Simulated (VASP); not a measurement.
# Ge (Fd-3m) in VASP: a series of runs, part 3 of 3

VASP 6.6.1.

## 5. Single point, PBE

INCAR reads:

```
SYSTEM = Ge
PREC = Accurate
ENCUT = 500
EDIFF = 1E-6
ISMEAR = -1
SIGMA = 0.1
LREAL = .False.
LASPH = .True.
NELM = 120
ALGO = Normal
ISIF = 2
LWAVE = .False.
LCHARG = .False.
GGA = PE
NBANDS = 21
GGA_COMPAT = .False.
```

KPOINTS reads:

```
Automatic mesh
0
Gamma
  10 10 10
  0 0 0
```

POSCAR reads:

```
Ge
1.0
    0.0000000000      2.8859759802      2.8859759802
    2.8859759802      0.0000000000      2.8859759802
    2.8859759802      2.8859759802      0.0000000000
Ge
2
Direct
    0.5000000000      0.5000000000      0.5000000000
    0.7500000000      0.7500000000      0.7500000000
```

Potentials or basis: VASP PAW PBE potentials, release 64 (Ge_d).

Command:

```bash
$ cat potpaw_PBE.64/Ge_d/POTCAR > POTCAR
$ mpirun -np 1 vasp_std > vasp.out
```

OUTCAR:

```text
SYSTEM = Ge
   PREC = Accurate
   ENCUT = 500
   EDIFF = 1E-6
   ISMEAR = -1
   LREAL = .False.
   LASPH = .True.
   NELM = 120
   ISIF = 2
   GGA = PE

 ion  position               nearest neighbor table
   1  0.500  0.500  0.500-   2 2.50   2 2.50   2 2.50   2 2.50
   2  0.750  0.750  0.750-   1 2.50   1 2.50   1 2.50   1 2.50

  LATTYP: Found a face centered cubic cell.
 ALAT       =     5.7719519604

  Lattice vectors:

 A1 = (   0.0000000000,   2.8859759802,   2.8859759802)
 A2 = (   2.8859759802,   0.0000000000,   2.8859759802)
 A3 = (   2.8859759802,   2.8859759802,   0.0000000000)

Analysis of symmetry for initial positions (statically):
=====================================================================
 Subroutine PRICEL returns:
 Original cell was already a primitive cell.

 Routine SETGRP: Setting up the symmetry group for a
 face centered cubic supercell.

 Subroutine GETGRP returns: Found 48 space group operations
 (whereof 24 operations were pure point group operations)
 out of a pool of 48 trial point group operations.

The static configuration has the point symmetry T_d .
 The point group associated with its full space group is O_h .

Analysis of symmetry for dynamics (positions and initial velocities):
=====================================================================
 Subroutine PRICEL returns:
 Original cell was already a primitive cell.

 Routine SETGRP: Setting up the symmetry group for a
 face centered cubic supercell.

 Subroutine GETGRP returns: Found 48 space group operations
 (whereof 24 operations were pure point group operations)
 out of a pool of 48 trial point group operations.

The dynamic configuration has the point symmetry T_d .
 The point group associated with its full space group is O_h .

 Subroutine INISYM returns: Found 48 space group operations
 (whereof 24 operations are pure point group operations),
 and found     1 'primitive' translations
[... 103 lines left out ...]
   POTIM  = 0.5000    time-step for ionic-motion
   TEBEG  =    0.0;   TEEND  =   0.0 temperature during run
   PSTRESS=    0.0 pullay stress
   NELECT =      28.0000    total number of electrons
   NUPDOWN=      -1.0000    fix difference up-down
   EMIN   =  10.00;   EMAX   =-10.00  energy-range for DOS
   EFERMI =   0.00;   METHOD = LEGACY
   ISMEAR =    -1;   SIGMA  =   0.10  broadening in eV -4-tet -1-fermi 0-gaus
   EFERMI_NEDOS =   21; number of points for ismear=-14 and -15
   IALGO  =     38    algorithm
   IMIX   =      4    mixing-type and parameters
     AMIX     =   0.40;   BMIX     =  1.00
     AMIX_MAG =   1.60;   BMIX_MAG =  1.00
  volume/ion in A,a.u.               =      24.04       162.21
  Fermi-wavevector in a.u.,A,eV,Ry     =   1.367177  2.583590 25.431648  1.869173
  Thomas-Fermi vector in A             =   2.493253
   LORBIT       =      0    0 simple, 1 ext, 2 COOP (PROOUT), +10 PAW based schemes
   GGA     = PE    functional components
   LHFCALC =     F    Hartree Fock is set to
   AEXX    =    0.0000 exact exchange contribution
   IVDW    =     0    specifies the selected vdW correction
   LEPSILON=     F    determine dielectric tensor
   LRPA    =     F    only Hartree local field effects (RPA)
 non-spin polarized calculation
  energy-cutoff  :      500.00
  volume of cell :       48.07
 maximum number of plane-waves:      1243
 NGX is ok and might be reduce to    30

 number of electron      27.9999975 magnetization

 Free energy of the ion-electron system (eV)
  ---------------------------------------------------
  ext. energy  EPLUGINS =         0.00000000
  ---------------------------------------------------
  free energy    TOTEN  =        -9.03509613 eV

  energy without entropy =       -9.03065989  energy(sigma->0) =       -9.03287801

 E-fermi :   4.4086     XC(G=0):  -9.6444

 val. band max:        4.2134016528   @ k =   0.1000   0.0000   0.0000
 cond. band min:       4.4250687115   @ k =   0.0000   0.0000   0.0000
 fundamental gap:      0.2116670587
 Fermi energy:         4.4085708802

 k-point     1 :       0.0000    0.0000    0.0000
  band No.  band energies     occupation
      1     -20.3143      2.00000
      2     -20.3143      2.00000
      3     -20.3143      2.00000
      4     -20.2825      2.00000
      5     -20.2825      2.00000
      6     -20.1022      2.00000
[... 565 lines left out ...]
     20      15.6818      0.00000
     21      15.9184      0.00000

 [... further k-points ...]
[... 5 lines left out ...]
  --------------------------------------------------------------------------------------
  -------------------------------------------------------------------------------------
  Total       -0.1287187     -0.1287187     -0.1287187     -0.0000000      0.0000000      0.0000000
  in kB       -4.2898688     -4.2898688     -4.2898688     -0.0000000      0.0000000      0.0000000
  external PRESSURE =      -4.2898688 kB  Pullay stress =       0.0000000 kB

 VOLUME and BASIS-vectors are now :
 -----------------------------------------------------------------------------
  energy-cutoff  :      500.00
  volume of cell :       48.07
      direct lattice vectors                 reciprocal lattice vectors
     0.000000000  2.885975980  2.885975980    -0.173251615  0.173251615  0.173251615
     2.885975980  0.000000000  2.885975980     0.173251615 -0.173251615  0.173251615
     2.885975980  2.885975980  0.000000000     0.173251615  0.173251615 -0.173251615

 POSITION                                       TOTAL-FORCE (eV/Angst)
 -----------------------------------------------------------------------------------
      2.88598      2.88598      2.88598        -0.000000     -0.000000     -0.000000
      4.32896      4.32896      4.32896         0.000000      0.000000      0.000000
 -----------------------------------------------------------------------------------
    total drift:                                0.000000     -0.000000     -0.000000

  FREE ENERGIE OF THE ION-ELECTRON SYSTEM (eV)
  ---------------------------------------------------
  free  energy   TOTEN  =        -9.0350961342 eV

  energy  without entropy=       -9.0306598910  energy(sigma->0) =       -9.03287801
```

OSZICAR:

```text
N       E                     dE             d eps       ncg     rms          rms(c)
DAV:   1     0.194577281936E+03    0.19458E+03   -0.14429E+04  2246   0.347E+03
DAV:   2     0.197048055517E+02   -0.17487E+03   -0.16937E+03  1989   0.621E+02
DAV:   3    -0.810588304309E+01   -0.27811E+02   -0.27616E+02  2259   0.144E+02
DAV:   4    -0.908820230898E+01   -0.98232E+00   -0.98183E+00  2209   0.316E+01
DAV:   5    -0.910447429432E+01   -0.16272E-01   -0.16272E-01  2239   0.459E+00    0.295E+00
DAV:   6    -0.905810629038E+01    0.46368E-01   -0.19396E-02  2447   0.149E+00    0.174E+00
DAV:   7    -0.903328583145E+01    0.24820E-01   -0.40028E-02  2138   0.190E+00    0.141E-01
DAV:   8    -0.903484419608E+01   -0.15584E-02   -0.53611E-03  2209   0.926E-01    0.427E-02
DAV:   9    -0.903506898554E+01   -0.22479E-03   -0.26030E-04  2189   0.181E-01    0.132E-02
DAV:  10    -0.903509359293E+01   -0.24607E-04   -0.41267E-05  2398   0.625E-02    0.579E-03
DAV:  11    -0.903509618470E+01   -0.25918E-05   -0.61649E-06  2072   0.352E-02    0.164E-03
DAV:  12    -0.903509613415E+01    0.50542E-07   -0.20673E-07  1420   0.791E-03
   1 F= -.90350961E+01 E0= -.90328780E+01  d E =-.443624E-02
```

Run time: 23 s. Hardware: 1 thread of Intel Xeon 8481C, shared host; peak memory 0.18 GiB.

What came out:

* Free energy: -9.0351 eV
* Pressure: -0.4 GPa
* Band gap on the k mesh: zero (filled and empty bands touch)

Caveat: semilocal functionals underestimate gaps, and a narrow one can read as zero.

## 6. Single point, PBE

INCAR reads:

```
SYSTEM = Ge
PREC = Accurate
ENCUT = 500
EDIFF = 1E-6
ISMEAR = 1
SIGMA = 1.0
LREAL = .FALSE.
LASPH = .TRUE.
NELM = 120
ALGO = Normal
ISIF = 2
LWAVE = .FALSE.
LCHARG = .FALSE.
GGA = PE
NBANDS = 21
GGA_COMPAT = .FALSE.
```

KPOINTS reads:

```
Automatic mesh
0
G
  10 10 10
  0 0 0
```

POSCAR is that of step 5.

Potentials or basis: VASP PAW PBE potentials, release 64 (Ge_d).

Command:

```bash
$ cat potpaw_PBE.64/Ge_d/POTCAR > POTCAR
$ mpirun -np 1 vasp_std > vasp.out
```

Wall time 46 s (1 thread of Intel Xeon (Emerald Rapids), shared host); peak memory 0.18 GiB.

Results (log left out):

- Free energy: -9.0012 eV
- Pressure: -0.6 GPa
- Band gap on the k mesh: zero (filled and empty bands touch)

Levels at points of the mesh, in eV from the Fermi level:
```tsv
k point	band 10	band 11	band 12	band 13	band 14	band 15	band 16	band 17	band 18	band 19
(0.00, 0.00, 0.00)	-24.66	-12.48	-0.65	-0.15	-0.15	-0.15	2.38	2.38	2.38	6.14
(0.50, 0.00, 0.00)	-24.64	-10.53	-7.48	-1.46	-1.46	-0.14	3.57	3.57	6.95	10.05
(0.50, 0.50, 0.00)	-24.63	-8.81	-8.81	-3.02	-3.02	0.68	0.68	8.88	8.88	10.88
```

Caveat: so wide a smearing shifts energies and pressures; semilocal functionals underestimate gaps, and a narrow one can read as zero.

## 7. The runs side by side

```tsv
smearing	gap on the mesh (eV)	pressure (GPa)
fermi-dirac 0.3 eV	none	-0.2
fermi-dirac 0.01 eV	none	-0.5
fermi-dirac 0.03 eV	none	-0.5
fermi-dirac 0.1 eV	none	-0.4
methfessel-paxton 1 eV	none	-0.6
```

Alike in all rows: task single point; level PBE; potentials or basis VASP PAW PBE potentials, release 64 (Ge_d); no spin polarisation; cell as given; k mesh 10 × 10 × 10; cutoff (eV) 500.

Caveats: semilocal functionals underestimate gaps, and a narrow one can read as zero; so wide a smearing shifts energies and pressures (at least some runs).

Absolute energies hang on the potentials; compare differences alone.

The gap in the log of VASP goes by the Fermi energy; the results here count the filled bands.